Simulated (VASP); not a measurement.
# SiW17S35 (a cell with a defect) in VASP: a series of runs

Runs on SiW17S35 (a cell with a defect). Level: PBE. Tasks: single point.

All numbers are computed with VASP 6.6.1; they aren't measurements. Logs are shortened: lines on timing, memory, paths and dates and some standing lists are left out, and cuts for length are marked.

### Step 1. The cell of the first run

The cell holds a defect, 53 atoms: a = 9.381 Å, b = 9.381 Å, c = 12.165 Å, α = 90.00°, β = 90.00°, γ = 120.00°.

### Step 2. Single point, PBE

Input file INCAR:

```
ALGO = Normal
EDIFF = 1E-6
ENCUT = 400
GGA = PE
GGA_COMPAT = False
ISIF = 2
ISMEAR = -1
LASPH = True
LCHARG = True
LELF = True
LREAL = Auto
LVHAR = True
LWAVE = False
NBANDS = 258
NELM = 120
PREC = Accurate
SIGMA = 0.01
```

Input file KPOINTS:

```
Automatic mesh
0
Gamma
  1 1 1
  0.25 0.25 0.25
```

Input file POSCAR:

```
SiW17S35
1.0
    9.3812494600     -0.0000000854      0.0000000000
   -4.6906246560      8.1244003977      0.0000000000
    0.0000000000      0.0000000000     12.1647637100
W S Si
17 35 1
Direct
    0.1110817093      0.2190725249      0.2511682541
    0.2119414515      0.1055001405      0.7493153696
    0.1111335823      0.5524720764      0.2510030900
    0.2120535437      0.4393957602      0.7527272454
    0.1110703820      0.8858534659      0.2510670112
    0.2245002612      0.7819300601      0.7492824836
    0.4443671567      0.2191687282      0.2509094411
    0.5571166995      0.1047652185      0.7483554982
    0.4445091191      0.5523613752      0.2507188287
    0.4445253882      0.8859558335      0.2510796679
    0.5536081072      0.7829405307      0.7494709926
    0.7777077892      0.2191289178      0.2510125458
    0.8879351045      0.1108148561      0.7491907951
    0.7775235486      0.5522821031      0.2508182648
    0.8902676617      0.4400488177      0.7528316904
    0.7776312374      0.8858494853      0.2512944055
    0.8918517629      0.7802496221      0.7501136911
    0.1123155175      0.2208814787      0.6178467934
    0.2218261708      0.1087687354      0.1202392334
    0.1072408055      0.2183026078      0.8821708199
    0.2221598130      0.1086967436      0.3818000315
    0.1104010770      0.5551884759      0.6200603813
    0.2214572874      0.4416006018      0.1203384891
    0.1121600808      0.5598180163      0.8823176086
    0.2220273796      0.4419734994      0.3816824230
    0.1105202676      0.8874326284      0.6179002376
    0.2219924121      0.7756402301      0.1203383964
    0.1143177913      0.8948939680      0.8807170281
    0.2216203174      0.7750755126      0.3816679821
    0.5550004219      0.1087371764      0.1201997197
    0.4637172700      0.2626872680      0.8262707562
    0.5549431813      0.1087655088      0.3816516089
    0.4419772962      0.5419997496      0.6279243743
    0.5547918159      0.4412890731      0.1199935189
    0.4382508787      0.5596507382      0.8848067774
    0.5546996910      0.4414358906      0.3815138656
    0.4424687373      0.8881439673      0.6150023308
    0.5554743153      0.7756149281      0.1204024924
    0.4471860442      0.8943741720      0.8822117503
    0.5547378784      0.7747482152      0.3818087973
    0.7749336017      0.2217090718      0.6187087197
    0.8883449976      0.1084285092      0.1205513641
    0.7761979822      0.2182367517      0.8815192453
    0.8882830119      0.1085398413      0.3819228543
    0.7623145591      0.5400269068      0.6282742959
    0.8884239124      0.4416789027      0.1203343935
    0.7849311598      0.5586328789      0.8847181644
    0.8882142365      0.4419630965      0.3816743287
    0.7775916890      0.8874398437      0.6188521011
    0.8883077331      0.7756332592      0.1204963997
    0.7782756641      0.8898413632      0.8799782336
    0.8878807422      0.7747469297      0.3816698915
    0.5926615425      0.5229451141      0.7622543658
```

Potentials or basis: VASP PAW PBE potentials, release 64 (W_sv, S, Si).

The run is started by

```console
$ cat potpaw_PBE.64/W_sv/POTCAR potpaw_PBE.64/S/POTCAR potpaw_PBE.64/Si/POTCAR > POTCAR
$ mpirun -np 1 vasp_std > vasp.out
```

OUTCAR:

```text
EDIFF = 1E-6
   ENCUT = 400
   GGA = PE
   ISIF = 2
   ISMEAR = -1
   LASPH = True
   LREAL = Auto
   NELM = 120
   PREC = Accurate

 ion  position               nearest neighbor table
   1  0.111  0.219  0.251-  19 2.40  21 2.40  42 2.41  25 2.41  23 2.41  44 2.41   5 3.13   7 3.13
                            16 3.13   9 3.13   3 3.13  12 3.13
   2  0.212  0.106  0.749-  31 2.27  28 2.34  18 2.37  26 2.39  20 2.39  17 3.03  13 3.06   6 3.10
                             4 3.13   8 3.24
   3  0.111  0.552  0.251-  23 2.40  25 2.40  29 2.41  46 2.41  48 2.41  27 2.41   1 3.13  12 3.13
                             5 3.13   9 3.13  10 3.13  14 3.13
   4  0.212  0.439  0.753-  24 2.39  20 2.39  22 2.39  33 2.41  18 2.42  35 2.44  15 3.02  13 3.06
                             2 3.13   6 3.16  11 3.21  53 3.25
   5  0.111  0.886  0.251-  27 2.40  29 2.40  50 2.41  21 2.41  52 2.41  19 2.41   1 3.13   7 3.13
                            10 3.13   3 3.13  16 3.13  14 3.13
   6  0.225  0.782  0.749-  26 2.39  37 2.41  28 2.42  22 2.42  24 2.42  39 2.43   8 3.08  11 3.08
                             2 3.10  17 3.11   4 3.16  15 3.17
   7  0.444  0.219  0.251-  32 2.40  30 2.40  36 2.41  34 2.41  21 2.41  19 2.41   9 3.13  14 3.13
                             1 3.13  10 3.13   5 3.13  12 3.13
   8  0.557  0.105  0.748-  31 2.27  39 2.36  41 2.37  37 2.39  43 2.41  11 3.00  13 3.08   6 3.08
                            15 3.14   2 3.24
   9  0.445  0.552  0.251-  36 2.40  34 2.40  23 2.41  38 2.41  25 2.41  40 2.41  14 3.12   7 3.13
                            16 3.13   1 3.13   3 3.13  10 3.13
  10  0.445  0.886  0.251-  38 2.40  40 2.40  27 2.41  32 2.41  29 2.41  30 2.41  16 3.13  12 3.13
                             7 3.13   5 3.13   3 3.13   9 3.13
  11  0.554  0.783  0.749-  39 2.40  37 2.40  49 2.42  51 2.42  35 2.45  33 2.45  53 2.65   8 3.00
                             6 3.08  13 3.11  17 3.19   4 3.21
[... 45 lines left out ...]
  51  0.778  0.890  0.880-  13 2.40  17 2.40  11 2.42
  52  0.888  0.775  0.382-  16 2.40  14 2.41   5 2.41
  53  0.593  0.523  0.762-  35 2.22  33 2.23  45 2.23  47 2.23  31 2.25  17 2.64  11 2.65   4 3.25
                            15 3.25

  LATTYP: Found a hexagonal cell.
 ALAT       =     9.3812494600
 C/A-ratio  =     1.2967103968

  Lattice vectors:

 A1 = (   9.3812494600,  -0.0000000854,   0.0000000000)
 A2 = (  -4.6906246560,   8.1244003977,   0.0000000000)
 A3 = (   0.0000000000,   0.0000000000,  12.1647637100)

Analysis of symmetry for initial positions (statically):
=====================================================================
 Subroutine PRICEL returns:
 Original cell was already a primitive cell.

 Routine SETGRP: Setting up the symmetry group for a
 hexagonal supercell.

 Subroutine GETGRP returns: Found  1 space group operations
 (whereof  1 operations were pure point group operations)
 out of a pool of 24 trial point group operations.

The static configuration has the point symmetry C_1 .

Analysis of symmetry for dynamics (positions and initial velocities):
=====================================================================
 Subroutine PRICEL returns:
 Original cell was already a primitive cell.

 Routine SETGRP: Setting up the symmetry group for a
 hexagonal supercell.

 Subroutine GETGRP returns: Found  1 space group operations
 (whereof  1 operations were pure point group operations)
 out of a pool of 24 trial point group operations.

The dynamic configuration has the point symmetry C_1 .

 Subroutine INISYM returns: Found  1 space group operations
 (whereof  1 operations are pure point group operations),
 and found     1 'primitive' translations

----------------------------------------------------------------------------------------

                                     Primitive cell

  volume of cell :     927.1621

  direct lattice vectors                    reciprocal lattice vectors
     9.381249460 -0.000000085  0.000000000     0.106595610  0.061543003  0.000000000
    -4.690624656  8.124400398  0.000000000     0.000000001  0.123086007  0.000000000
     0.000000000  0.000000000 12.164763710     0.000000000  0.000000000  0.082204638

  length of vectors
     9.381249460  9.381249463 12.164763710     0.123086007  0.123086007  0.082204638

  position of ions in fractional coordinates (direct lattice)
     0.111081709  0.219072525  0.251168254
     0.211941452  0.105500140  0.749315370
     0.111133582  0.552472076  0.251003090
     0.212053544  0.439395760  0.752727245
     0.111070382  0.885853466  0.251067011
     0.224500261  0.781930060  0.749282484
[... 45 lines left out ...]
     0.887880742  0.774746930  0.381669892
     0.592661542  0.522945114  0.762254366

  ion indices of the primitive-cell ions
   primitive index   ion index
                 1           1
                 2           2
                 3           3
                 4           4
                 5           5
                 6           6
[... 45 lines left out ...]
                52          52
                53          53

----------------------------------------------------------------------------------------

 KPOINTS: Automatic mesh

Automatic generation of k-mesh.
 Grid dimensions read from file:
 generate k-points for:    1    1    1

 Generating k-lattice:

  Cartesian coordinates                     Fractional coordinates (reciprocal lattice)
     0.106595610  0.061543003  0.000000000     1.000000000  0.000000000  0.000000000
     0.000000001  0.123086007  0.000000000     0.000000000  1.000000000  0.000000000
     0.000000000  0.000000000  0.082204638     0.000000000  0.000000000  1.000000000

  Length of vectors
     0.123086007  0.123086007  0.082204638

  Shift w.r.t. Gamma in fractional coordinates (k-lattice)
     0.250000000  0.250000000  0.250000000

 Subroutine IBZKPT returns following result:
 ===========================================

 Found      6 irreducible k-points:

 Following reciprocal coordinates:
            Coordinates               Weight
  0.250000  0.250000  0.250000      2.000000
 -0.250000  0.500000  0.250000      2.000000
  0.500000  0.250000  0.250000      2.000000
 -0.250000 -0.250000  0.250000      2.000000
  0.250000  0.500000  0.250000      2.000000
  0.500000 -0.250000  0.250000      2.000000
   k-points           NKPTS =      6   k-points in BZ     NKDIM =      6   number of bands    NBANDS=    258
   number of dos      NEDOS =    301   number of ions     NIONS =     53
   total plane-waves  NPLWV = 327680
   dimension x,y,z NGX =    64 NGY =   64 NGZ =   80
   dimension x,y,z NGXF=   128 NGYF=  128 NGZF=  160
   ions per type =              17  35   1
   NGX,Y,Z   is equivalent  to a cutoff of  11.34, 11.34, 10.93 a.u.
   NGXF,Y,Z  is equivalent  to a cutoff of  22.68, 22.68, 21.87 a.u.
 SYSTEM =  unknown system
   PREC   = accura    normal or accurate (medium, high low for compatibility)
   ISTART =      0    job   : 0-new  1-cont  2-samecut
   ICHARG =      2    charge: 1-file 2-atom 10-const
   ISPIN  =      1    spin polarized calculation?
   LNONCOLLINEAR =      F non collinear calculations
   LSORBIT =      F    spin-orbit coupling
   LASPH  =      T    aspherical Exc in radial PAW
   ENCUT  =  400.0 eV  29.40 Ry    5.42 a.u.  15.30 15.30 19.84*2*pi/ulx,y,z
   NELM   =    120;   NELMIN=  2; NELMDL= -5     # of ELM steps
   EDIFF  = 0.1E-05   stopping-criterion for ELM
   LREAL  =      T    real-space projection
   EDIFFG = 0.1E-04   stopping-criterion for IOM
   NSW    =      0    number of steps for IOM
   IBRION =     -1    ionic relax: 0-MD 1-quasi-New 2-CG
   NFREE  =      0    steps in history (QN), initial steepest desc. (CG)
   ISIF   =      2    stress and relaxation
   ISYM   =      2    0-nonsym 1-usesym 2-fastsym
   POTIM  = 0.5000    time-step for ionic-motion
   TEBEG  =    0.0;   TEEND  =   0.0 temperature during run
   PSTRESS=    0.0 pullay stress
   NELECT =     452.0000    total number of electrons
   NUPDOWN=      -1.0000    fix difference up-down
   EMIN   =  10.00;   EMAX   =-10.00  energy-range for DOS
   EFERMI =   0.00;   METHOD = LEGACY
   ISMEAR =    -1;   SIGMA  =   0.01  broadening in eV -4-tet -1-fermi 0-gaus
   EFERMI_NEDOS =   21; number of points for ismear=-14 and -15
   IALGO  =     38    algorithm
   IMIX   =      4    mixing-type and parameters
     AMIX     =   0.40;   BMIX     =  1.00
     AMIX_MAG =   1.60;   BMIX_MAG =  1.00
  volume/ion in A,a.u.               =      17.49       118.05
  Fermi-wavevector in a.u.,A,eV,Ry     =   1.288454  2.434826 22.587235  1.660115
  Thomas-Fermi vector in A             =   2.420407
   LORBIT       =      0    0 simple, 1 ext, 2 COOP (PROOUT), +10 PAW based schemes
   GGA     = PE    functional components
   LHFCALC =     F    Hartree Fock is set to
   AEXX    =    0.0000 exact exchange contribution
   IVDW    =     0    specifies the selected vdW correction
   LEPSILON=     F    determine dielectric tensor
   LRPA    =     F    only Hartree local field effects (RPA)
 non-spin polarized calculation
  energy-cutoff  :      400.00
  volume of cell :      927.16
 maximum number of plane-waves:     16845
 NGX is ok and might be reduce to    64
   NGX = 31   NGY = 31   NGZ = 39

 number of electron     452.0000022 magnetization

 Free energy of the ion-electron system (eV)
  ---------------------------------------------------
  ext. energy  EPLUGINS =         0.00000000
  ---------------------------------------------------
  free energy    TOTEN  =      -407.51189016 eV

  energy without entropy =     -407.51189016  energy(sigma->0) =     -407.51189016

 E-fermi :   7.5657     XC(G=0): -10.9834

 val. band max:        7.3302008110   @ k =  -0.2500   0.5000   0.2500
 cond. band min:       7.8539518554   @ k =   0.5000   0.2500   0.2500
 fundamental gap:      0.5237510444
 Fermi energy:         7.5657061193

 k-point     1 :       0.2500    0.2500    0.2500
  band No.  band energies     occupation
      1     -67.0060      2.00000
      2     -67.0013      2.00000
      3     -67.0002      2.00000
      4     -66.9927      2.00000
      5     -66.9918      2.00000
      6     -66.9886      2.00000
[... 1435 lines left out ...]
    237       9.4979      0.00000
    238       9.5297      0.00000
 [bands above 238 left out]

------------------------ aborting loop because EDIFF is reached ----------------------------------------

  FORCE on cell =-STRESS in cart. coord.  units (eV):
  Direction    XX          YY          ZZ          XY          YZ          ZX
  --------------------------------------------------------------------------------------
  -------------------------------------------------------------------------------------
  Total       40.2183147     40.7364215     22.7512995     -0.8287201      0.7058704     -0.1206435
  in kB       69.4990346     70.3943462     39.3152564     -1.4320652      1.2197754     -0.2084773
  external PRESSURE =      59.7362124 kB  Pullay stress =       0.0000000 kB

 VOLUME and BASIS-vectors are now :
 -----------------------------------------------------------------------------
  energy-cutoff  :      400.00
  volume of cell :      927.16
      direct lattice vectors                 reciprocal lattice vectors
     9.381249460 -0.000000085  0.000000000     0.106595610  0.061543003  0.000000000
    -4.690624656  8.124400398  0.000000000     0.000000001  0.123086007  0.000000000
     0.000000000  0.000000000 12.164763710     0.000000000  0.000000000  0.082204638

 POSITION                                       TOTAL-FORCE (eV/Angst)
 -----------------------------------------------------------------------------------
      0.01450      1.77983      3.05540        -0.148336      0.090968     -0.001860
      1.49341      0.85713      9.11524         0.051718      0.000440     -0.278951
     -1.54887      4.48850      3.05339        -0.154621      0.095107     -0.007263
     -0.07171      3.56983      9.15675         0.146522     -0.033099      0.060736
     -3.11323      7.19703      3.05417        -0.149683      0.098508      0.003754
     -1.56165      6.35271      9.11484         0.006725     -0.159286      0.053146
[... 45 lines left out ...]
      4.69538      6.29435      4.64292         0.087500     -0.037830      0.017866
      3.10697      4.24862      9.27264        -0.022384     -0.056853      0.018981
 -----------------------------------------------------------------------------------
    total drift:                                0.009406     -0.002875     -0.012810

  FREE ENERGIE OF THE ION-ELECTRON SYSTEM (eV)
  ---------------------------------------------------
  free  energy   TOTEN  =      -407.5118901649 eV

  energy  without entropy=     -407.5118901649  energy(sigma->0) =     -407.51189016
```

Wall time 45 min (1 thread of Intel Xeon 8259CL, shared host); peak memory 1.1 GiB.

Results:

- Free energy: -407.5119 eV
- Pressure: 6.0 GPa
- Largest force: 0.291 eV/Å
- Band gap on the k mesh: 0.52 eV

Forces on the atoms (eV/Å):
```
W   -0.148  0.091 -0.002
W    0.052  0.000 -0.279
W   -0.155  0.095 -0.007
W    0.147 -0.033  0.061
W   -0.150  0.099  0.004
W    0.007 -0.159  0.053
W   -0.134  0.085 -0.001
W    0.124 -0.073 -0.071
W   -0.159  0.084  0.015
W   -0.149  0.072 -0.007
W    0.157 -0.156 -0.001
W   -0.145  0.093  0.019
W    0.099  0.014  0.085
W   -0.151  0.088 -0.010
W    0.279 -0.073  0.045
W   -0.138  0.077 -0.004
W    0.136  0.116 -0.053
S   -0.023  0.048  0.066
S    0.079 -0.051 -0.004
S   -0.086  0.067 -0.031
S    0.063 -0.051 -0.003
S   -0.109  0.029 -0.027
S    0.074 -0.045  0.010
S   -0.038  0.046 -0.010
S    0.071 -0.041 -0.005
S    0.004  0.034 -0.209
S    0.062 -0.046  0.003
S   -0.046 -0.091  0.194
S    0.067 -0.029  0.000
S    0.069 -0.041  0.000
S    0.007  0.021  0.181
S    0.065 -0.037  0.000
S   -0.074 -0.012  0.052
S    0.065 -0.038  0.002
S   -0.049  0.009 -0.079
S    0.078 -0.042  0.003
S   -0.038  0.049  0.100
S    0.065 -0.036  0.006
S   -0.118  0.103 -0.091
S    0.082 -0.040 -0.011
S   -0.077 -0.004 -0.064
S    0.070 -0.049  0.002
S   -0.049  0.045 -0.016
S    0.070 -0.041 -0.003
S    0.022  0.049 -0.047
S    0.064 -0.040  0.002
S   -0.021 -0.026  0.075
S    0.069 -0.046 -0.005
S   -0.121 -0.005  0.026
S    0.074 -0.044 -0.004
S   -0.105  0.031  0.003
S    0.087 -0.038  0.018
Si  -0.022 -0.057  0.019
```

Stress tensor (GPa, compression positive):
```
 6.95 -0.14 -0.02
-0.14  7.04  0.12
-0.02  0.12  3.93
```

Caveat: spin-orbit coupling is left out, which moves the levels of the heavy elements.

(Part 1 of 2 ends here.)
